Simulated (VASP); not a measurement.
# CdO5 (P6/mmm) in VASP: single point with PBE

Aim: the single point of CdO5 with PBE.

Everything below comes from runs of VASP 6.6.1. Logs are shortened: lines on timing, memory, paths and dates and some standing lists are left out, and cuts for length are marked.

## 1. The cell of the first run

The structure is hexagonal, space group P6/mmm (No. 191). Conventional cell: a = 3.464 Å, b = 3.464 Å, c = 6.373 Å, α = 90.00°, β = 90.00°, γ = 120.00°. Within 2.3 Å of Cd (site symmetry 6/mmm) lie 8 O at 1.73 to 1.75 Å. O (site symmetry 6mm) has 1 Cd at 1.75 Å within 2.3 Å. O (site symmetry mmm) has 4 O at 1.73 Å and 2 Cd at 1.73 Å within 2.3 Å.

The cell was generated, and may not be a known phase.

## 2. Single point, PBE, collinear spin, ferromagnetic start

INCAR reads:

```
PREC = Accurate
ENCUT = 700
EDIFF = 1E-6
ISMEAR = 0
SIGMA = 0.1
LREAL = False
LASPH = True
NELM = 200
ALGO = Normal
ISIF = 2
LWAVE = False
LCHARG = True
ISPIN = 2
MAGMOM = 0 1 1 1 1 1
LORBIT = 11
GGA = PE
LELF = True
LVHAR = True
NBANDS = 38
GGA_COMPAT = False
```

KPOINTS reads:

```
Automatic mesh
0
Gamma
  6 6 4
```

POSCAR reads:

```
CdO5
1.0
    3.4637457600      0.0000000000      0.0000000000
   -1.7318728800      2.9996918200      0.0000000000
    0.0000000000      0.0000000000      6.3729934400
Cd O
1 5
Direct
    0.0000000000      0.0000000000      0.0000000000
    0.0000000000      0.0000000000      0.7247037700
    0.0000000000      0.0000000000      0.2752962300
    0.5000000000      0.0000000000      0.0000000000
    0.0000000000      0.5000000000      0.0000000000
    0.5000000000      0.5000000000      0.0000000000
```

Potentials or basis: VASP PAW PBE potentials, release 64 (Cd_sv_GW, O).

Started as:

```bash
> cat potpaw_PBE.64/Cd_sv_GW/POTCAR potpaw_PBE.64/O/POTCAR > POTCAR
> mpirun -np 1 vasp_std > vasp.out
```

OUTCAR:

```text
PREC = Accurate
   ENCUT = 700
   EDIFF = 1E-6
   ISMEAR = 0
   LREAL = False
   LASPH = True
   NELM = 200
   ISIF = 2
   ISPIN = 2
   LORBIT = 11
   GGA = PE

 ion  position               nearest neighbor table
   1  0.000  0.000  0.000-   5 1.73   6 1.73   5 1.73   6 1.73   4 1.73   4 1.73   2 1.75   3 1.75

   2  0.000  0.000  0.725-   1 1.75
   3  0.000  0.000  0.275-   1 1.75
   4  0.500  0.000  0.000-   5 1.73   6 1.73   6 1.73   5 1.73   1 1.73   1 1.73
   5  0.000  0.500  0.000-   1 1.73   4 1.73   1 1.73   4 1.73   6 1.73   6 1.73
   6  0.500  0.500  0.000-   1 1.73   4 1.73   4 1.73   1 1.73   5 1.73   5 1.73

  LATTYP: Found a hexagonal cell.
 ALAT       =     3.4637457600
 C/A-ratio  =     1.8399137470

  Lattice vectors:

 A1 = (   3.4637457600,   0.0000000000,   0.0000000000)
 A2 = (  -1.7318728800,   2.9996918200,   0.0000000000)
 A3 = (   0.0000000000,   0.0000000000,   6.3729934400)

Analysis of symmetry for initial positions (statically):
=====================================================================
 Subroutine PRICEL returns:
 Original cell was already a primitive cell.

 Routine SETGRP: Setting up the symmetry group for a
 hexagonal supercell.

 Subroutine GETGRP returns: Found 24 space group operations
 (whereof 24 operations were pure point group operations)
 out of a pool of 24 trial point group operations.

The static configuration has the point symmetry D_6h.

Analysis of symmetry for dynamics (positions and initial velocities):
=====================================================================
 Subroutine PRICEL returns:
 Original cell was already a primitive cell.

 Routine SETGRP: Setting up the symmetry group for a
 hexagonal supercell.

 Subroutine GETGRP returns: Found 24 space group operations
 (whereof 24 operations were pure point group operations)
 out of a pool of 24 trial point group operations.

The dynamic configuration has the point symmetry D_6h.

Analysis of structural, dynamic, and magnetic symmetry:
=====================================================================
 Subroutine PRICEL returns:
 Original cell was already a primitive cell.

 Routine SETGRP: Setting up the symmetry group for a
 hexagonal supercell.

 Subroutine GETGRP returns: Found 24 space group operations
 (whereof 24 operations were pure point group operations)
 out of a pool of 24 trial point group operations.

The overall configuration has the point symmetry D_6h.

 Subroutine INISYM returns: Found 24 space group operations
 (whereof 24 operations are pure point group operations),
 and found     1 'primitive' translations

----------------------------------------------------------------------------------------

                                     Primitive cell

  volume of cell :      66.2165

  direct lattice vectors                    reciprocal lattice vectors
     3.463745760  0.000000000  0.000000000     0.288704792  0.166683790  0.000000000
    -1.731872880  2.999691820  0.000000000     0.000000000  0.333367579  0.000000000
     0.000000000  0.000000000  6.372993440     0.000000000  0.000000000  0.156912134

  length of vectors
     3.463745760  3.463745760  6.372993440     0.333367579  0.333367579  0.156912134

  position of ions in fractional coordinates (direct lattice)
     0.000000000  0.000000000  0.000000000
     0.000000000  0.000000000  0.724703770
     0.000000000  0.000000000  0.275296230
     0.500000000  0.000000000  0.000000000
     0.000000000  0.500000000  0.000000000
     0.500000000  0.500000000  0.000000000

  ion indices of the primitive-cell ions
   primitive index   ion index
                 1           1
                 2           2
                 3           3
                 4           4
                 5           5
[... 32 lines left out ...]
  0.333333  0.000000  0.000000      6.000000
  0.500000  0.000000  0.000000      3.000000
  0.166667  0.166667  0.000000      6.000000
  0.333333  0.166667  0.000000     12.000000
[... 13 lines left out ...]
  0.333333  0.166667  0.500000     12.000000
  0.333333  0.333333  0.500000      2.000000
   k-points           NKPTS =     21   k-points in BZ     NKDIM =     21   number of bands    NBANDS=     38
   number of dos      NEDOS =    301   number of ions     NIONS =      6
   total plane-waves  NPLWV =  50400
   dimension x,y,z NGX =    30 NGY =   30 NGZ =   56
   dimension x,y,z NGXF=    60 NGYF=   60 NGZF=  112
   ions per type =               1   5
   NGX,Y,Z   is equivalent  to a cutoff of  14.40, 14.40, 14.61 a.u.
   NGXF,Y,Z  is equivalent  to a cutoff of  28.80, 28.80, 29.22 a.u.
 SYSTEM =  unknown system
   PREC   = accura    normal or accurate (medium, high low for compatibility)
   ISTART =      0    job   : 0-new  1-cont  2-samecut
   ICHARG =      2    charge: 1-file 2-atom 10-const
   ISPIN  =      2    spin polarized calculation?
   LNONCOLLINEAR =      F non collinear calculations
   LSORBIT =      F    spin-orbit coupling
   LASPH  =      T    aspherical Exc in radial PAW
   ENCUT  =  700.0 eV  51.45 Ry    7.17 a.u.   7.47  7.47 13.75*2*pi/ulx,y,z
   NELM   =    200;   NELMIN=  2; NELMDL= -5     # of ELM steps
   EDIFF  = 0.1E-05   stopping-criterion for ELM
   LREAL  =      F    real-space projection
   EDIFFG = 0.1E-04   stopping-criterion for IOM
   NSW    =      0    number of steps for IOM
   IBRION =     -1    ionic relax: 0-MD 1-quasi-New 2-CG
   NFREE  =      0    steps in history (QN), initial steepest desc. (CG)
   ISIF   =      2    stress and relaxation
   ISYM   =      2    0-nonsym 1-usesym 2-fastsym
   POTIM  = 0.5000    time-step for ionic-motion
   TEBEG  =    0.0;   TEEND  =   0.0 temperature during run
   PSTRESS=    0.0 pullay stress
   NELECT =      50.0000    total number of electrons
   NUPDOWN=      -1.0000    fix difference up-down
   EMIN   =  10.00;   EMAX   =-10.00  energy-range for DOS
   EFERMI =   0.00;   METHOD = LEGACY
   ISMEAR =     0;   SIGMA  =   0.10  broadening in eV -4-tet -1-fermi 0-gaus
   EFERMI_NEDOS =   21; number of points for ismear=-14 and -15
   IALGO  =     38    algorithm
   IMIX   =      4    mixing-type and parameters
     AMIX     =   0.40;   BMIX     =  1.00
     AMIX_MAG =   1.60;   BMIX_MAG =  1.00
  volume/ion in A,a.u.               =      11.04        74.48
  Fermi-wavevector in a.u.,A,eV,Ry     =   1.490766  2.817139 30.237357  2.222383
  Thomas-Fermi vector in A             =   2.603506
   LORBIT       =     11    0 simple, 1 ext, 2 COOP (PROOUT), +10 PAW based schemes
   GGA     = PE    functional components
   LHFCALC =     F    Hartree Fock is set to
   AEXX    =    0.0000 exact exchange contribution
   IVDW    =     0    specifies the selected vdW correction
   LEPSILON=     F    determine dielectric tensor
   LRPA    =     F    only Hartree local field effects (RPA)
 spin polarized calculation
 Gauss-broadening in eV      SIGMA  =   0.10
  energy-cutoff  :      700.00
  volume of cell :       66.22
 maximum number of plane-waves:      2824
 NGX is ok and might be reduce to    30

 number of electron      49.9999997 magnetization      -0.0428003

 number of electron      49.9999997 magnetization       2.0013062

 Free energy of the ion-electron system (eV)
  ---------------------------------------------------
  ext. energy  EPLUGINS =         0.00000000
  ---------------------------------------------------
  free energy    TOTEN  =        -0.05628228 eV

  energy without entropy =       -0.03533787  energy(sigma->0) =       -0.04581007

 E-fermi :   1.6704     XC(G=0):  -9.8549

 val. band max:        1.6683584705   @ k =   0.3333   0.3333   0.5000
 cond. band min:       1.6723631651   @ k =   0.0000   0.0000   0.5000
 fundamental gap:      0.0040046946
 Fermi energy:         1.6703920591

 spin component 1

 k-point     1 :       0.0000    0.0000    0.0000
  band No.  band energies     occupation
      1    -103.5828      1.00000
      2     -64.8515      1.00000
      3     -64.8515      1.00000
      4     -64.5224      1.00000
      5     -25.3604      1.00000
      6     -18.5222      1.00000
[... 829 lines left out ...]
     36      19.8061      0.00000
     37      19.8061      0.00000
 Fermi energy:         1.6703920591

 spin component 2

 k-point     1 :       0.0000    0.0000    0.0000
  band No.  band energies     occupation
      1    -103.4995      1.00000
      2     -64.7690      1.00000
      3     -64.7690      1.00000
      4     -64.4469      1.00000
      5     -25.2144      1.00000
      6     -18.3681      1.00000
[... 829 lines left out ...]
     36      19.9375      0.00000
     37      19.9897      0.00000
 [bands above 37 left out]

------------------------ aborting loop because EDIFF is reached ----------------------------------------

  FORCE on cell =-STRESS in cart. coord.  units (eV):
  Direction    XX          YY          ZZ          XY          YZ          ZX
  --------------------------------------------------------------------------------------
  -------------------------------------------------------------------------------------
  Total       79.5954540     79.5954540     23.4898046      0.0000000     -0.0000000      0.0000000
  in kB     1925.8955473   1925.8955467    568.3604752      0.0000000     -0.0000000      0.0000000
  external PRESSURE =    1473.3838564 kB  Pullay stress =       0.0000000 kB

 VOLUME and BASIS-vectors are now :
 -----------------------------------------------------------------------------
  energy-cutoff  :      700.00
  volume of cell :       66.22
      direct lattice vectors                 reciprocal lattice vectors
     3.463745760  0.000000000  0.000000000     0.288704792  0.166683790  0.000000000
    -1.731872880  2.999691820  0.000000000     0.000000000  0.333367579  0.000000000
     0.000000000  0.000000000  6.372993440     0.000000000  0.000000000  0.156912134

 POSITION                                       TOTAL-FORCE (eV/Angst)
 -----------------------------------------------------------------------------------
      0.00000      0.00000      0.00000        -0.000000     -0.000000      0.000000
      0.00000      0.00000      4.61853         0.000000     -0.000000     -6.867080
      0.00000      0.00000      1.75446         0.000000      0.000000      6.867080
      1.73187      0.00000      0.00000        -0.000000     -0.000000      0.000000
     -0.86594      1.49985      0.00000        -0.000000     -0.000000      0.000000
      0.86594      1.49985      0.00000        -0.000000     -0.000000      0.000000
 -----------------------------------------------------------------------------------
    total drift:                               -0.000000     -0.000000      0.000000

  FREE ENERGIE OF THE ION-ELECTRON SYSTEM (eV)
  ---------------------------------------------------
  free  energy   TOTEN  =        -0.0562822755 eV

  energy  without entropy=       -0.0353378711  energy(sigma->0) =       -0.04581007

 total charge

# of ion       s       p       d       f       tot
--------------------------------------------------
    1        2.411   6.990   9.045   0.359  18.805
    2        1.620   3.229   0.000   0.000   4.848
    3        1.620   3.229   0.000   0.000   4.848
    4        1.700   3.442   0.000   0.000   5.142
    5        1.700   3.442   0.000   0.000   5.142
    6        1.700   3.442   0.000   0.000   5.142
--------------------------------------------------
tot         10.749  23.774   9.045   0.359  43.927

 magnetization (x)

# of ion       s       p       d       f       tot
--------------------------------------------------
    1       -0.000  -0.010   0.077   0.010   0.076
    2        0.007   0.658   0.000   0.000   0.664
    3        0.007   0.658   0.000   0.000   0.664
    4        0.001   0.091   0.000   0.000   0.092
    5        0.001   0.091   0.000   0.000   0.092
    6        0.001   0.091   0.000   0.000   0.092
--------------------------------------------------
tot          0.017   1.578   0.077   0.010   1.682
```

It took 2.7 min on 1 thread of Intel Xeon 6975P-C (Granite Rapids), shared host; peak memory 0.34 GiB.

What came out:

* Free energy: -0.0563 eV
* Pressure: 147.3 GPa
* Largest force: 6.867 eV/Å
* Band gap on the k mesh: zero (filled and empty bands overlap)
* Net moment: 2.00 μB per cell
* Site moments: Cd +0.08; O +0.66, +0.09 (each value once) μB
* Valence electrons inside the program's atomic spheres: Cd 18.80; O 4.85, 5.14 (each value once)

Forces in eV/Å, atoms in the order of the input:
```
Cd   0.000  0.000  0.000
O    0.000  0.000 -6.867
O    0.000  0.000  6.867
O    0.000  0.000  0.000
O    0.000  0.000  0.000
O    0.000  0.000  0.000
```

Levels at points of the mesh, in eV from the Fermi level:
Spin up:
| k point | band 23 | band 24 | band 25 | band 26 | band 27 | band 28 | band 29 | band 30 |
| --- | --- | --- | --- | --- | --- | --- | --- | --- |
| (0.00, 0.00, 0.00) | -1.76 | -1.18 | -1.06 | -1.06 | -0.70 | 3.51 | 3.51 | 7.83 |
| (0.50, 0.00, 0.00) | -1.87 | -1.76 | -1.38 | -0.88 | 0.88 | 1.80 | 3.84 | 11.40 |
| (0.00, 0.00, 0.50) | -1.68 | -1.18 | -1.15 | -1.15 | 0.00 | 3.51 | 3.51 | 8.75 |
| (0.50, 0.00, 0.50) | -1.81 | -1.79 | -1.57 | -0.95 | 0.88 | 2.33 | 3.84 | 11.63 |
Spin down:
```
           k point  band 21  band 22  band 23  band 24  band 25  band 26  band 27  band 28
(0.00, 0.00, 0.00)    -1.21    -0.92    -0.27    -0.24    -0.24     0.48     0.48     3.72
(0.50, 0.00, 0.00)    -1.45    -1.36    -1.27    -0.42     0.04     0.49     1.05     2.23
(0.00, 0.00, 0.50)    -2.13    -0.92    -0.14    -0.14     0.37     0.37     0.49     3.72
(0.50, 0.00, 0.50)    -2.02    -1.46    -1.15    -0.31    -0.21     0.37     1.05     2.81
```

Caveat: the stress differs along the axes, from 57 to 193 GPa; forces of over 1 eV/Å act on the atoms, so gaps and moduli don't describe the material at rest.
